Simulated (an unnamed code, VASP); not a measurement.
**One calculation of HfS2, two programs**

POSCAR

```
HfS2
1.0
    3.6302959585      0.0000000000      0.0000000000
   -1.8151479792      3.1439285233      0.0000000000
    0.0000000000      0.0000000000      5.8783581506
Hf S
1 2
Direct
    0.0000000000      0.0000000000      0.0000000000
    0.3333333333      0.6666666667      0.2446279715
    0.6666666667      0.3333333333      0.7553720285
```

The input INCAR.step1:

```
SYSTEM = HfS2
PREC = Accurate
ENCUT = 550
ISMEAR = -1
SIGMA = 0.02
LREAL = .False.
LASPH = .True.
NELM = 200
MAGMOM = 0 0 0 0 0 0 0 0 0
LSORBIT = .True.
GGA_COMPAT = .False.
LMAXMIX = 4
NBANDS = 35
GGA = PE
ALGO = Normal
EDIFF = 1E-5
LWAVE = .True.
LCHARG = .False.
```

INCAR.step2

```
SYSTEM = HfS2
PREC = Accurate
ENCUT = 550
EDIFF = 1E-6
ISMEAR = -1
SIGMA = 0.02
LREAL = .False.
LASPH = .True.
NELM = 200
ALGO = Normal
ISIF = 2
LWAVE = .False.
LCHARG = .False.
MAGMOM = 0 0 0 0 0 0 0 0 0
LORBIT = 11
LSORBIT = .True.
GGA_COMPAT = .False.
LORBMOM = .True.
LMAXMIX = 4
METAGGA = R2SCAN
LMIXTAU = .True.
NBANDS = 35
ISTART = 1
```

KPOINTS

```
Automatic mesh
0
Gamma
  12 12 4
  0 0 0
```

Input for the unnamed code:

```yaml
crystal:
  lattice:
    - [3.6302959585, 0.0, 0.0]
    - [-1.8151479792, 3.1439285233, 0.0]
    - [0.0, 0.0, 5.8783581506]
  atoms:
    - { symbol: Hf, position: [0.0, 0.0, 0.0] }
    - { symbol: S, position: [0.3333333333, 0.6666666667, 0.2446279715] }
    - { symbol: S, position: [0.6666666667, 0.3333333333, 0.7553720285] }
kpoints:
  mp_grid: { grid: [12, 12, 4] }
  band_path:
    path:
      - [0.0, 0.0, 0.0]
      - [0.5, 0.0, 0.0]
      - [0.3333333333, 0.3333333333, 0.0]
      - [0.0, 0.0, 0.5]
      - [0.5, 0.0, 0.5]
      - [0.3333333333, 0.3333333333, 0.5]
      - [0.0, 0.25, 0.25]
      - [-0.083333, 0.002604, 0.002604]
      - [0.0, 0.5, 0.5]
    npoints: 1
hamiltonian:
  xc: r2scan
scf:
  occupations: { method: fermi_dirac, width: 0.02 }
  n_extra_bands: 8
magnetization:
  noncollinear: true
  spin_orbit: true
output:
  forces: true
  stress: true
  eigenvalues: true
```

Alike in both runs: task single point; functional r2SCAN; k mesh 12 × 12 × 4; occupations fermi-dirac, width 0.02 eV; non-collinear spin, spin-orbit coupling.

|  | VASP | unnamed code |
| --- | --- | --- |
| version | VASP 6.6.1 | unnamed code |
| potentials or method | VASP PAW PBE potentials, release 64 (Hf_pv, S) | plane waves, PAW |
| plane-wave cutoff (eV) | 550 | 500 |
| valence electrons in the cell | 22 | 38 |

```csv
,VASP,unnamed code,unnamed code less VASP
pressure (GPa),0.2,0.8,+0.58
"traceless stress, the component that is largest in VASP (GPa)",0.12,0.04,-0.073
rms of the force components (eV/Å),0.057,0.024,-0.0327
```

VASP's potentials were made for PBE, not for r2SCAN. Atom by atom the forces differ by 0.033 eV/Å (rms over components). VASP's potentials hold 22 valence electrons a cell and the unnamed code's 38, so a difference there can come from the potentials and not from the codes.

How long it took:

- unnamed code: 7.4 s of wall time on 1 NVIDIA H100 GPU, with 2 threads of an AMD EPYC 7R13 (Zen 3).

Each time is that of a single run on a host shared with other jobs, which can slow it. A time includes anything else that the run computed. The unnamed code was a development build.
